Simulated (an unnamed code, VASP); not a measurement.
## Ta2N: VASP beside the unnamed code

```
Ta N
1.0
     5.16097    0.00000    0.00000
    -2.58049    4.46953    0.00000
     0.00000    0.00000    5.01285
Ta N
6 3
Direct
  0.64302 0.64302 0.75260
  0.00000 0.35698 0.75260
  0.35698 0.00000 0.75260
  0.35698 0.35698 0.24740
  0.00000 0.64302 0.24740
  0.64302 0.00000 0.24740
  0.66667 0.33333 0.50000
  0.33333 0.66667 0.50000
  0.00000 0.00000 0.00000
```

Alike in both runs: task single point; functional LDA; k mesh 9 × 9 × 8; occupations gaussian, width 0.15 eV; no spin polarisation.

|  | VASP | unnamed code |
| --- | --- | --- |
| version | VASP 6.6.1 | unnamed code |
| potentials or method | VASP PAW LDA potentials, release 64 (Ta_pv, N), cutoff 520 eV | scalar-relativistic, plane waves, PAW |
| valence electrons in the cell | 81 | 93 |

|  | VASP | unnamed code | unnamed code less VASP |
| --- | --- | --- | --- |
| gap on the k mesh at the Fermi level (eV) | none | none | - |
| pressure (GPa) | 5.7 | 4.1 | -1.62 |
| traceless stress, the component that is largest in VASP (GPa) | -6.90 | -6.90 | +0.003 |
| rms of the force components (eV/Å) | 1.609 | 1.594 | -0.0145 |

LDA's correlation is that of Perdew and Zunger in VASP and of Perdew and Wang (1992) in the unnamed code. Atom by atom the forces differ by 0.018 eV/Å (rms over components). A gap of «none» marks a metal or a gap that the smearing closes. VASP's potentials hold 81 valence electrons a cell and the unnamed code's 93, so a difference there can come from the potentials and not from the codes.

Neither program's run includes spin-orbit coupling.

Cost of the runs:

- unnamed code: 8.9 s of wall time on 4 threads of an AMD EPYC 7R43 (Zen 3), started by `dft run input.yaml --threads 4 --pin off --max-ram 8192MiB --backend cpu --events-out ev --progress --plain --runs-dir out`.

Each run was timed once on a shared host, so it is rough. A run may also have computed things that aren't shown. The unnamed code was a development build. These times show the scale of the cost.
